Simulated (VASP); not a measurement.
# Si16C15 (a cell with a defect) in VASP: further runs

The runs below take Si16C15 (a cell with a defect) through single point, with PBE, r2SCAN.

Everything below comes from runs of VASP 6.6.1. Logs are shortened: lines on timing, memory, paths and dates and some standing lists are left out, and cuts for length are marked.

### Step 1. The cell of the first run

The cell holds a defect, 31 atoms: a = 7.586 Å, b = 7.586 Å, c = 7.586 Å, α = 109.47°, β = 109.47°, γ = 109.47°.

### Step 2. Single point, PBE

Input file INCAR:

```
SYSTEM = Si16C15
PREC     = Accurate       ! precision mode
ENCUT    = 520            ! plane-wave cutoff, eV
EDIFF    = 1E-6           ! SCF threshold, eV
ISMEAR   = -1             ! smearing method
SIGMA    = 0.01           ! smearing width, eV
LREAL    = Auto         
LASPH    = .TRUE.         ! aspherical terms in the spheres
NELM     = 120            ! most SCF steps
ALGO     = Normal         ! electronic algorithm
ISIF     = 2              ! what is computed and relaxed
LWAVE    = .FALSE.        ! write WAVECAR
LCHARG   = .TRUE.         ! write CHGCAR
GGA      = PE             ! functional
LELF     = .TRUE.         ! ELF
LVHAR    = .TRUE.       
NBANDS   = 83             ! bands
GGA_COMPAT= .FALSE.
```

Input file KPOINTS:

```
Automatic mesh
0
Gamma
  1 1 1
  0.25 0.25 0.25
```

Input file POSCAR:

```
Si16C15
1.0
   -4.3797050000      4.3797050000     -4.3797050000
    4.3797050000      4.3797050000      4.3797050000
    4.3797050000     -4.3797050000     -4.3797050000
Si C
16 15
Direct
    0.0049190890      0.0027565547      0.7520536045
   -0.0066229999      0.2465289445      0.4967511225
   -0.0066283460      0.4969792915      0.2462829297
    0.0049241290      0.7522969456      0.0025241808
    0.2486900463      0.0003856266      0.4943857596
    0.2755911112      0.2784078563      0.2782035077
    0.2486823924      0.4945974271      0.0001325405
    0.2381423248      0.7399674901      0.7397289046
    0.4991183823     -0.0046405087      0.2187266262
    0.4991639377      0.2189954704     -0.0048819336
    0.4991341831      0.4963797888      0.7571487109
    0.4991621030      0.7574235557      0.4961611730
    0.7601608159      0.0009935132      0.0007280594
    0.7496138843      0.2508451794      0.7448377957
    0.7227085985      0.5020006284      0.5017295080
    0.7496043521      0.7450718644      0.2506003108
    0.0223827759      0.0106442166      0.0103916731
   -0.0008571399      0.2486818224      0.7484417299
   -0.0240814515      0.4873870295      0.4871706438
   -0.0008490190      0.7486826515      0.2484365170
    0.2444135385     -0.0097819076      0.7378054114
    0.2469711238      0.2523960753      0.5069024096
    0.2469777647      0.5071490849      0.2521609217
    0.2444023906      0.7380527404     -0.0100304639
    0.4991452864      0.0099847288      0.4864725093
    0.4991538438      0.4867617043      0.0097108477
    0.4991410346      0.7486686011      0.7484330547
    0.7538631633     -0.0072003952      0.2447109643
    0.7539006024      0.2449642554     -0.0074635916
    0.7513292598      0.5045808802      0.7590729655
    0.7513138013      0.7593315574      0.5043214767
```

Potentials or basis: VASP PAW PBE potentials, release 64 (Si, C).

Started as:

```bash
$ cat potpaw_PBE.64/Si/POTCAR potpaw_PBE.64/C/POTCAR > POTCAR
$ mpirun -np 1 vasp_std > vasp.out
```

OUTCAR:

```text
SYSTEM = Si16C15
   PREC = Accurate
   ENCUT = 520
   EDIFF = 1E-6
   ISMEAR = -1
   LREAL = Auto
   LASPH = .TRUE.
   NELM = 120
   ISIF = 2
   GGA = PE

 ion  position               nearest neighbor table
   1  0.005  0.003  0.752-  31 1.88  21 1.89  18 1.89  17 1.90   7 3.05  13 3.06  10 3.07   8 3.07
                             2 3.09   4 3.10   5 3.11  16 3.11  15 3.11  14 3.12  12 3.13
   2  0.993  0.247  0.497-  22 1.88  28 1.89  18 1.89  19 1.90  14 3.05   8 3.06   9 3.07  13 3.07
                             1 3.09   3 3.10   5 3.11  16 3.11   6 3.11   7 3.12  11 3.13
   3  0.993  0.497  0.246-  23 1.88  29 1.89  20 1.89  19 1.90  16 3.05   8 3.06  10 3.07  13 3.07
                             4 3.09   2 3.10  14 3.11   7 3.11   6 3.11   5 3.12  12 3.13
   4  0.005  0.752  0.003-  30 1.88  24 1.89  20 1.89  17 1.90   5 3.05  13 3.06   9 3.07   8 3.07
                             3 3.09   1 3.10  14 3.11   7 3.11  15 3.11  16 3.12  11 3.13
   5  0.249  0.000  0.494-  21 1.88  22 1.89  20 1.89  25 1.90   4 3.05  12 3.06   6 3.07  11 3.07
                            16 3.09  14 3.10   1 3.11   2 3.11  10 3.11   3 3.12   8 3.13
   6  0.276  0.278  0.278-  22 1.88  23 1.88  17 2.00  15 2.77  11 2.97  12 2.97   5 3.07   7 3.07
                             2 3.11   3 3.11
   7  0.249  0.495  0.000-  24 1.88  23 1.89  18 1.89  26 1.90   1 3.05  11 3.06   6 3.07  12 3.07
                            14 3.09  16 3.10   4 3.11   3 3.11   9 3.11   2 3.12   8 3.13
   8  0.238  0.740  0.740-  24 1.89  21 1.89  27 1.94  19 1.94   9 2.97  10 2.97   2 3.06   3 3.06
                             1 3.07   4 3.07  11 3.13  12 3.13   5 3.13   7 3.13
   9  0.499  0.995  0.219-  24 1.88  28 1.88  25 2.00  10 2.77   8 2.97  13 2.97   4 3.07   2 3.07
[... 16 lines left out ...]
  18  0.999  0.249  0.748-  14 1.89   7 1.89   2 1.89   1 1.89
  19  0.976  0.487  0.487-   2 1.90   3 1.90   8 1.94  15 2.00
  20  0.999  0.749  0.248-   4 1.89   3 1.89   5 1.89  16 1.89
  21  0.244  0.990  0.738-  10 1.88   5 1.88   1 1.89   8 1.89
  22  0.247  0.252  0.507-   6 1.88   2 1.88   5 1.89  11 1.89
  23  0.247  0.507  0.252-   6 1.88   3 1.88   7 1.89  12 1.89
  24  0.244  0.738  0.990-   9 1.88   7 1.88   4 1.89   8 1.89
  25  0.499  0.010  0.486-   5 1.90  14 1.90  12 1.94   9 2.00
  26  0.499  0.487  0.010-  16 1.90   7 1.90  11 1.94  10 2.00
  27  0.499  0.749  0.748-  11 1.94   8 1.94  12 1.94  13 1.94
  28  0.754  0.993  0.245-   9 1.88  16 1.88   2 1.89  13 1.89
  29  0.754  0.245  0.993-  10 1.88  14 1.88   3 1.89  13 1.89
  30  0.751  0.505  0.759-  15 1.88   4 1.88  14 1.89  11 1.89
  31  0.751  0.759  0.504-  15 1.88   1 1.88  16 1.89  12 1.89

  LATTYP: Found a body centered cubic cell.
 ALAT       =     8.7594100000

  Lattice vectors:

 A1 = (  -4.3797050000,   4.3797050000,  -4.3797050000)
 A2 = (   4.3797050000,   4.3797050000,   4.3797050000)
 A3 = (   4.3797050000,  -4.3797050000,  -4.3797050000)

Analysis of symmetry for initial positions (statically):
=====================================================================
 Subroutine PRICEL returns:
 Original cell was already a primitive cell.
[... 171 lines left out ...]
   ISMEAR =    -1;   SIGMA  =   0.01  broadening in eV -4-tet -1-fermi 0-gaus
   EFERMI_NEDOS =   21; number of points for ismear=-14 and -15
   IALGO  =     38    algorithm
   IMIX   =      4    mixing-type and parameters
     AMIX     =   0.40;   BMIX     =  1.00
     AMIX_MAG =   1.60;   BMIX_MAG =  1.00
  volume/ion in A,a.u.               =      10.84        73.15
  Fermi-wavevector in a.u.,A,eV,Ry     =   1.174223  2.218959 18.759704  1.378799
  Thomas-Fermi vector in A             =   2.310623
   LORBIT       =      0    0 simple, 1 ext, 2 COOP (PROOUT), +10 PAW based schemes
   GGA     = PE    functional components
   LHFCALC =     F    Hartree Fock is set to
   AEXX    =    0.0000 exact exchange contribution
   IVDW    =     0    specifies the selected vdW correction
   LEPSILON=     F    determine dielectric tensor
   LRPA    =     F    only Hartree local field effects (RPA)
 non-spin polarized calculation
  energy-cutoff  :      520.00
  volume of cell :      336.04
 maximum number of plane-waves:      9024
 NGX is ok and might be reduce to    56

 number of electron     123.9999999 magnetization

 Free energy of the ion-electron system (eV)
  ---------------------------------------------------
  ext. energy  EPLUGINS =         0.00000000
  ---------------------------------------------------
  free energy    TOTEN  =      -225.88885468 eV

  energy without entropy =     -225.88885468  energy(sigma->0) =     -225.88885468

 E-fermi :   9.3227     XC(G=0): -11.1912

 val. band max:        9.0174213667   @ k =   0.2500   0.2500   0.2500
 cond. band min:      10.3493128297   @ k =   0.2500   0.2500   0.2500
 fundamental gap:      1.3318914630
 Fermi energy:         9.3227457441

 k-point     1 :       0.2500    0.2500    0.2500
  band No.  band energies     occupation
      1      -6.3072      2.00000
      2      -6.3068      2.00000
      3      -6.2919      2.00000
      4      -5.9185      2.00000
      5      -3.6890      2.00000
      6      -3.6794      2.00000
[... 66 lines left out ...]
     73      11.9151      0.00000
     74      12.0064      0.00000
 [bands above 74 left out]

------------------------ aborting loop because EDIFF is reached ----------------------------------------

  FORCE on cell =-STRESS in cart. coord.  units (eV):
  Direction    XX          YY          ZZ          XY          YZ          ZX
  --------------------------------------------------------------------------------------
  -------------------------------------------------------------------------------------
  Total       10.8703768     -7.7749644     -7.7780337     -0.0032195      0.0061791     -0.0052120
  in kB       51.8275421    -37.0693033    -37.0839372     -0.0153496      0.0294604     -0.0248499
  external PRESSURE =      -7.4418995 kB  Pullay stress =       0.0000000 kB

 VOLUME and BASIS-vectors are now :
 -----------------------------------------------------------------------------
  energy-cutoff  :      520.00
  volume of cell :      336.04
      direct lattice vectors                 reciprocal lattice vectors
    -4.379705000  4.379705000 -4.379705000     0.000000000  0.114162940 -0.114162940
     4.379705000  4.379705000  4.379705000     0.114162940  0.114162940  0.000000000
     4.379705000 -4.379705000 -4.379705000     0.114162940  0.000000000 -0.114162940

 POSITION                                       TOTAL-FORCE (eV/Angst)
 -----------------------------------------------------------------------------------
      3.28430     -3.26016     -3.30324        -0.002908     -0.000160      0.000025
     -1.09535      3.25480     -5.44660        -0.004878     -0.000421     -0.001532
     -1.09541      5.44865     -3.25270        -0.003219      0.003867     -0.003731
      3.28433      3.30535      3.26222        -0.003342     -0.000112      0.002952
      1.07776     -1.07439     -3.25276         0.004041     -0.000882     -0.000601
      1.23079      1.20790     -1.20611         0.002161      0.004595      0.002682
[... 23 lines left out ...]
      2.24383      2.17600     -4.40520         0.002294     -0.007486     -0.004700
      2.24389      4.40740     -2.17366         0.001364      0.002795      0.001958
 -----------------------------------------------------------------------------------
    total drift:                               -0.035218     -0.009067      0.018857

  FREE ENERGIE OF THE ION-ELECTRON SYSTEM (eV)
  ---------------------------------------------------
  free  energy   TOTEN  =      -225.8888546842 eV

  energy  without entropy=     -225.8888546842  energy(sigma->0) =     -225.88885468
```

stdout:

```text
POSCAR found type information on POSCAR SiC
 POSCAR found :  2 types and      31 ions
 scaLAPACK will be used
 LDA part: xc-table for (Slater+PW92), standard interpolation
 POSCAR, INCAR and KPOINTS ok, starting setup
 FFT: planning ... GRIDC
 FFT: planning ... GRID_SOFT
 FFT: planning ... GRID
 WAVECAR not read
 entering main loop
```

Run time: 91 s. Hardware: 1 thread of Intel Xeon 8481C, shared host; peak memory 0.39 GiB.

What came out:

| Item | Value |
| --- | --- |
| Free energy | -225.8889 eV |
| Pressure | -0.7 GPa |
| Largest force | 0.014 eV/Å |
| Band gap on the k mesh | 1.33 eV |

Forces on the atoms (eV/Å):
```
Si  -0.003  0.000  0.000
Si  -0.005  0.000 -0.002
Si  -0.003  0.004 -0.004
Si  -0.003  0.000  0.003
Si   0.004 -0.001 -0.001
Si   0.002  0.005  0.003
Si   0.008  0.003  0.002
Si   0.004  0.000  0.000
Si  -0.004  0.005 -0.002
Si  -0.003 -0.003 -0.002
Si  -0.003  0.005 -0.002
Si  -0.003 -0.003  0.001
Si   0.004 -0.003 -0.004
Si   0.006  0.003  0.000
Si   0.004 -0.002 -0.003
Si   0.007  0.007  0.002
C   -0.003  0.003 -0.005
C   -0.012 -0.002  0.005
C   -0.001  0.001  0.006
C   -0.010 -0.005  0.006
C    0.000 -0.007  0.004
C    0.002 -0.011 -0.006
C    0.002  0.003  0.007
C   -0.001 -0.005  0.005
C    0.011 -0.002  0.001
C    0.008 -0.005  0.000
C   -0.010  0.000  0.007
C   -0.003  0.008 -0.010
C    0.002  0.007 -0.007
C    0.002 -0.007 -0.005
C    0.001  0.003  0.002
```

Caveat: the k points lie up to 1.01 Å⁻¹ apart, too coarse for converged energies, forces and pressures.

(Part 1 of 2 ends here.)
